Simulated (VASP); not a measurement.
Pd, 5 atoms in the cell. The cell holds a slab with vacuum, 5 atoms: a = 2.715 Å, b = 2.715 Å, c = 23.680 Å, α = 90.00°, β = 90.00°, γ = 90.00°. 

```yaml
Program: VASP 6.6.1
Task: density of states
Functional: LDA
Potentials_or_basis: VASP PAW LDA potentials, release 64 (Pd)
Cutoff: 400 eV
k_mesh: 13 × 13 × 1
Occupations: fermi-dirac, width 0.05 eV
Spin: no spin polarisation
Dipole_correction: yes
k_mesh_for_the_DOS: 20 × 20 × 1
Occupations_for_the_DOS: tetrahedron
Further_INCAR_settings: ALGO = Normal; EDIFF = 1e-06; NBANDS = 33; NELMDL = -8
```

Potentials or basis: VASP PAW LDA potentials, release 64 (Pd).

Launch:

```bash
$ cat potpaw_LDA.64/Pd/POTCAR > POTCAR
$ cp INCAR.step1 INCAR
$ cp KPOINTS.step1 KPOINTS
$ mpirun -np 1 vasp_std > vasp.out
$ cp INCAR.step2 INCAR
$ cp KPOINTS.step2 KPOINTS
$ mpirun -np 1 vasp_std > vasp.out
```

Hardware: 1 thread of Intel(R) Xeon(R) 6975P-C (Granite Rapids), with other jobs on the host.

How long does it take, and how much memory?

It took 2.6 min on 1 thread of Intel(R) Xeon(R) 6975P-C (Granite Rapids), with other jobs on the host, peak memory 0.29 GiB. Counts: k points 66.
